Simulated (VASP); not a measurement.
Input of a VASP 6.6.1 run:

Contents of INCAR:

```
SYSTEM = Re
PREC     = Accurate       ! precision mode
ENCUT    = 520            ! plane-wave cutoff, eV
EDIFF    = 1E-6           ! SCF threshold, eV
ISMEAR   = 0              ! smearing method
SIGMA    = 0.1            ! smearing width, eV
LREAL    = .FALSE.        ! projectors in reciprocal space
LASPH    = .TRUE.         ! aspherical terms in the spheres
NELM     = 80             ! most SCF steps
ALGO     = Fast           ! electronic algorithm
ISIF     = 2              ! what is computed and relaxed
LWAVE    = .FALSE.        ! write WAVECAR
LCHARG   = .FALSE.        ! write CHGCAR
GGA      = PE             ! functional
NBANDS   = 14             ! bands
```

Contents of KPOINTS:

```
regular mesh
0
G
  18 18 10
  0 0 0
```

Contents of POSCAR:

```
Re
1.0
    2.7182408397      0.0000000000      0.0000000000
   -1.3591204198      2.3540656208      0.0000000000
    0.0000000000      0.0000000000      4.3925894360
Re
2
Direct
    0.3333333333      0.6666666667      0.2500000000
    0.6666666667      0.3333333333      0.7500000000
```

Potentials or basis: VASP PAW PBE potentials, release 64 (Re).

Command:

```bash
$ cat potpaw_PBE.64/Re/POTCAR > POTCAR
$ mpirun -np 1 vasp_std > vasp.out
```

(1) Predict the pressure.

(2) Estimate the band gap on the k mesh.

## Answers

(1) 25.8 GPa.

(2) zero (bands 7 and 8 overlap by 3.44 eV).

Caveat: the cell stands under pressure; spin-orbit coupling is left out, which moves the levels of the heavy elements.

Time and hardware: the PBE single point behind this (2 atoms in its input) needed 73 s of wall time on one MPI rank of Intel Xeon 6975P-C (Granite Rapids). The host was shared with other jobs.
